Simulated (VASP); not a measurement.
Input of a VASP 6.6.1 run:

INCAR

```
SYSTEM = LaSeBr
PREC = Accurate
ENCUT = 400
EDIFF = 1E-6
ISMEAR = 0
SIGMA = 0.02
LREAL = .False.
LASPH = .True.
NELM = 200
ALGO = Normal
ISIF = 2
LWAVE = .False.
LCHARG = .False.
LDIPOL = .True.
IDIPOL = 3
DIPOL = 0.5 0.5 0.500
GGA = PE
IVDW = 12
NBANDS = 19
GGA_COMPAT = .False.
LMAXMIX = 6
NELMDL = -8
```

File KPOINTS:

```
Automatic mesh
0
Gamma
  9 9 1
  0 0 0
```

POSCAR

```
LaSeBr
1.0
    4.2157874049      0.0000000000      0.0000000000
   -2.1078937024      3.6509789896      0.0000000000
    0.0000000000      0.0000000000     32.0000000000
La Se Br
1 1 1
Direct
    0.0000000000      0.0000000000      0.5048293147
    0.3333333333      0.6666666667      0.5536293999
    0.3333333333      0.6666666667      0.4415412854
```

Potentials or basis: VASP PAW PBE potentials, release 64 (La, Se, Br).

The run is started by

```sh
$ cat potpaw_PBE.64/La/POTCAR potpaw_PBE.64/Se/POTCAR potpaw_PBE.64/Br/POTCAR > POTCAR
$ mpirun -np 1 vasp_std > vasp.out
```

Task: Predict the largest force.

Result: 0.008 eV/Å.

Task: Estimate the dispersion energy per atom.

Result: -0.202 eV.

Task: Estimate the band gap on the k mesh.

Result: 2.40 eV.

Forces in eV/Å, atoms in the order of the input:
```
La   0.000  0.000 -0.008
Se   0.000  0.000  0.006
Br   0.000  0.000  0.001
```

Caveat: spin-orbit coupling is left out, which moves the levels of the heavy elements.

Time and hardware: the PBE+D3(BJ) single point behind this (3 atoms in its input) took 3.1 min on one MPI rank of Intel Xeon 8481C. The host was shared with other jobs, which can slow a run.
